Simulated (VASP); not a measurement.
A run of VASP 6.6.1 is set up as follows.

File INCAR:

```
PREC = Accurate
ENCUT = 520
EDIFF = 1E-7
ISMEAR = 0
SIGMA = 0.01
LREAL = False
LASPH = True
NELM = 80
ALGO = Normal
ISIF = 2
LWAVE = False
LCHARG = False
GGA = PE
NBANDS = 11
```

KPOINTS

```
regular mesh
0
Gamma
  20 20 20
```

The input POSCAR:

```
BP
1.0
    0.0000000000      2.2683156689      2.2683156689
    2.2683156689      0.0000000000      2.2683156689
    2.2683156689      2.2683156689      0.0000000000
B P
1 1
Direct
    0.0000000000      0.0000000000      0.0000000000
    0.2500000000      0.2500000000      0.2500000000
```

Potentials or basis: VASP PAW PBE potentials, release 64 (B, P).

Command:

```bash
$ cat potpaw_PBE.64/B/POTCAR potpaw_PBE.64/P/POTCAR > POTCAR
$ mpirun -np 1 vasp_std > vasp.out
```

**Question.** What does it give for the pressure?

**Answer.** 1.0 GPa.

**Question.** What does it give for the band gap on the k mesh?

**Answer.** 1.24 eV, indirect (least direct gap 3.40 eV).

A k mesh can miss the band edges. Expect the measured gap to be larger: semilocal functionals such as PBE lack the derivative discontinuity.

Time and hardware: the PBE single point behind this (2 atoms in its input) took 33 s of wall time on one MPI rank of Intel Xeon 8259CL. The host was shared with other jobs, which can slow a run.
